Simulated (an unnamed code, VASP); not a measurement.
**GaN: VASP beside the unnamed code**

File INCAR:

```
SYSTEM = GaN
PREC = Accurate ; ENCUT = 600
EDIFF = 1E-6 ; ISMEAR = 0
SIGMA = 0.01 ; LREAL = .FALSE.
LASPH = .TRUE. ; NELM = 120
ALGO = Normal ; ISIF = 2
LWAVE = .FALSE. ; LCHARG = .FALSE.
GGA = PE ; NBANDS = 26
GGA_COMPAT = .FALSE.
```

File KPOINTS:

```
regular mesh
0
G
  6 6 4
  0 0 0
```

POSCAR

```
GaN
1.0
    3.0984253050      0.0000000000      0.0000000000
   -1.5492126525      2.6833152363      0.0000000000
    0.0000000000      0.0000000000      5.0334795992
Ga N
2 2
Direct
    0.3333333333      0.6666666667      0.0000000000
    0.6666666667      0.3333333333      0.5000000000
    0.3333333333      0.6666666667      0.3750000000
    0.6666666667      0.3333333333      0.8750000000
```

Input for the unnamed code:

```yaml
crystal:
  lattice:
    - [3.0984253049957062, 0.0, 0.0]
    - [-1.5492126524978531, 2.6833152362802766, 0.0]
    - [0.0, 0.0, 5.033479599247742]
  atoms:
    - { symbol: Ga, position: [0.3333333333333333, 0.6666666666666666, 0.0] }
    - { symbol: Ga, position: [0.6666666666666666, 0.3333333333333333, 0.5] }
    - { symbol: "N", position: [0.3333333333333333, 0.6666666666666666, 0.375] }
    - { symbol: "N", position: [0.6666666666666666, 0.3333333333333333, 0.875] }
basis:
  ecutwfc: 500.0
kpoints:
  mp_grid:
    grid: [6, 6, 4]
hamiltonian:
  xc: pbe
scf:
  occupations:
    method: fixed
output:
  stress: true
```

Alike in both runs: task single point; functional PBE; k mesh 6 × 6 × 4; no spin polarisation.

```csv
,VASP,unnamed code
version,VASP 6.6.1,unnamed code
potentials or method,"VASP PAW PBE potentials, release 64 (Ga_d, N), cutoff 600 eV","plane waves, PAW"
occupations,"gaussian, width 0.01 eV",fixed
valence electrons in the cell,36,36
```

VASP gave:

* pressure (GPa): 25.7
* traceless stress, the component that is largest in VASP (GPa): 1.95

Task: What did the unnamed code give for the same quantities?

Result: Pressure (GPa): 26.0; traceless stress, the component that is largest in VASP (GPa): 1.93.

Time and hardware:

|  | VASP | unnamed code |
| --- | --- | --- |
| wall time | not given | 1.6 s |
| run on | 1 core | 1 thread |
| processor | Intel Xeon 8259CL | Arm Neoverse V2 |
| launch command | `mpirun -np 1 vasp_std > vasp.out` | not recorded |

Each time is that of a single run on a host shared with other jobs, which can slow it. A run may also have computed things that aren't shown. The unnamed code was a development build. These times show the scale of the cost.
